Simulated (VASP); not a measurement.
Here is a VASP 6.6.1 calculation.

File INCAR:

```
PREC     = Accurate       # precision mode
ENCUT    = 600            # plane-wave cutoff, eV
EDIFF    = 1E-6           # SCF threshold, eV
ISMEAR   = 0              # smearing method
SIGMA    = 0.02           # smearing width, eV
LREAL    = False          # projectors in reciprocal space
LASPH    = True           # aspherical terms in the spheres
NELM     = 120            # most SCF steps
ALGO     = Normal         # electronic algorithm
ISIF     = 2              # what is computed and relaxed
LWAVE    = False          # write WAVECAR
LCHARG   = False          # write CHGCAR
GGA      = PE             # functional
NBANDS   = 19             # bands
GGA_COMPAT= False
```

File KPOINTS:

```
Automatic mesh
0
Gamma
  6 6 6
```

File POSCAR:

```
BaF2
1.0
    0.0000000000      3.1230009549      3.1230009549
    3.1230009549      0.0000000000      3.1230009549
    3.1230009549      3.1230009549      0.0000000000
Ba F
1 2
Direct
    0.0000000000      0.0000000000      0.0000000000
    0.2500000000      0.2500000000      0.2500000000
    0.7500000000      0.7500000000      0.7500000000
```

Potentials or basis: VASP PAW PBE potentials, release 64 (Ba_sv, F).

Launch:

```sh
$ cat potpaw_PBE.64/Ba_sv/POTCAR potpaw_PBE.64/F/POTCAR > POTCAR
$ mpirun -np 1 vasp_std > vasp.out
```

(1) Estimate the pressure.

(2) Estimate the band gap on the k mesh.

Results:

(1) 0.9 GPa.

(2) 6.68 eV, indirect (least direct gap 6.73 eV).

Caveat: spin-orbit coupling is left out, which moves the levels of the heavy elements.

Run time: the PBE single point behind this (3 atoms in its input) took 14 s of wall time on one MPI rank of Intel Xeon 6975P-C (Granite Rapids). The host was shared with other jobs, which can slow a run.
